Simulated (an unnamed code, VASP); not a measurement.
Two plane-wave programs on Sr

The input INCAR:

```
SYSTEM = Sr
PREC = Accurate
ENCUT = 600
EDIFF = 1E-6
ISMEAR = 0
SIGMA = 0.1
LREAL = .False.
LASPH = .True.
NELM = 100
ALGO = Normal
ISIF = 3
LWAVE = .False.
LCHARG = .False.
GGA = PE
IBRION = 2
NSW = 80
EDIFFG = -0.01
```

The input KPOINTS:

```
regular mesh
0
Gamma
  14 14 14
  0 0 0
```

Contents of POSCAR:

```
Sr
1.0
    0.0000000000      2.8325057364      2.8325057364
    2.8325057364      0.0000000000      2.8325057364
    2.8325057364      2.8325057364      0.0000000000
Sr
1
Direct
    0.0000000000      0.0000000000      0.0000000000
```

Input for the unnamed code:

```yaml
crystal:
  lattice:
    - [0.0, 2.8325057364, 2.8325057364]
    - [2.8325057364, 0.0, 2.8325057364]
    - [2.8325057364, 2.8325057364, 0.0]
  atoms:
    - { symbol: Sr, position: [0.0, 0.0, 0.0] }
basis:
  ecutwfc: 420
kpoints:
  mp_grid: { grid: [14, 14, 14] }
hamiltonian:
  xc: pbe
scf:
  occupations: { method: gaussian, width: 0.1 }
output:
  forces: true
  stress: true
  eigenvalues: true
  write_density: true
  write_potential: true
  elf: true
  volumetric_format: npy
relax:
  adjacent_minimum: "off"
  f_tol: 0.01
  max_steps: 60
  cell: { stress_tol: 0.1 }
```

Alike in both runs: task relaxation of cell and atoms; functional PBE; k mesh 14 × 14 × 14; occupations gaussian, width 0.1 eV; no spin polarisation.

```csv
,VASP,unnamed code
version,VASP 6.6.1,unnamed code
potentials or method,"VASP PAW PBE potentials, release 64 (Sr_sv), cutoff 600 eV","scalar-relativistic, plane waves, PAW"
valence electrons in the cell,10,10
```

```tsv
	VASP	unnamed code	unnamed code less VASP
gap on the k mesh at the Fermi level, each at its own relaxed structure (eV)	none	none	-
relaxed volume (Å³/atom)	54.74	54.61	-0.133
relaxed cell length with the largest relative difference (Å)	4.262	4.259	-0.0034
```

A gap of «none» marks a metal or a gap that the smearing closes.

Noted on VASP's run: the volume moved by over 15 %.

Run times:

- unnamed code: 7.2 s of wall time on 1 thread of an Intel Xeon 6975P-C (Granite Rapids), started by `dft run input.yaml --threads 1 --pin off --max-ram 2560MiB --backend cpu --events-out ev --progress --plain --runs-dir out`.

Each time is that of a single run on a shared host, so it is rough. The unnamed code's time covers its whole relaxation, of 5 steps. The unnamed code was a development build. These times show the scale of the cost.
